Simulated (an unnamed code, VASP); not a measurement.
**One calculation of TiTe2, two programs**

```
CELL_PARAMETERS angstrom
3.67869 0.00000 0.00000
-1.83934 3.18584 0.00000
0.00000 0.00000 24.55023
ATOMIC_POSITIONS crystal
Te 0.33333 0.66667 0.18330
Te 0.66667 0.33333 0.32689
Te 0.66667 0.50000 0.47882
Te 0.00000 0.16667 0.62241
Ti 0.00000 0.00000 0.25509
Ti 0.33333 0.83333 0.55061
```

Alike in both runs: task single point; functional PBE; dispersion D3(BJ); k mesh 9 × 9 × 1; occupations gaussian, width 0.1 eV; no spin polarisation.

```csv
,VASP,unnamed code
version,VASP 6.6.1,unnamed code
potentials or method,"VASP PAW PBE potentials, release 64 (Te, Ti_sv)","scalar-relativistic, plane waves, PAW"
plane-wave cutoff (eV),520,420
valence electrons in the cell,48,88
```

|  | VASP | unnamed code | unnamed code less VASP |
| --- | --- | --- | --- |
| gap on the k mesh at the Fermi level (eV) | none | none | - |
| rms of the force components (eV/Å) | 0.046 | 0.046 | +0.0006 |
| work function, face that differs most (eV) | 4.85 | 4.85 | -0.006 |

A gap of «none» marks a metal or a gap that the smearing closes. VASP's potentials hold 48 valence electrons a cell and the unnamed code's 88, so a difference there can come from the potentials and not from the codes.

Spin-orbit coupling is off throughout.

Cost of the runs:

|  | VASP | unnamed code |
| --- | --- | --- |
| wall time | not given | 52 s |
| run on | 1 core | 1 thread |
| processor | Intel Xeon Platinum 8375C (Ice Lake) | Arm Neoverse V1 |
| launch command | `mpirun -np 1 vasp_std > vasp.out` | `dft run input.yaml --threads 1 --pin off --max-ram 3072MiB --backend cpu --events-out ev --progress --plain --runs-dir out` |

Each run was timed once on a host shared with other jobs, which can slow it. A time includes anything else that the run computed. The unnamed code was a development build. These times show the scale of the cost.
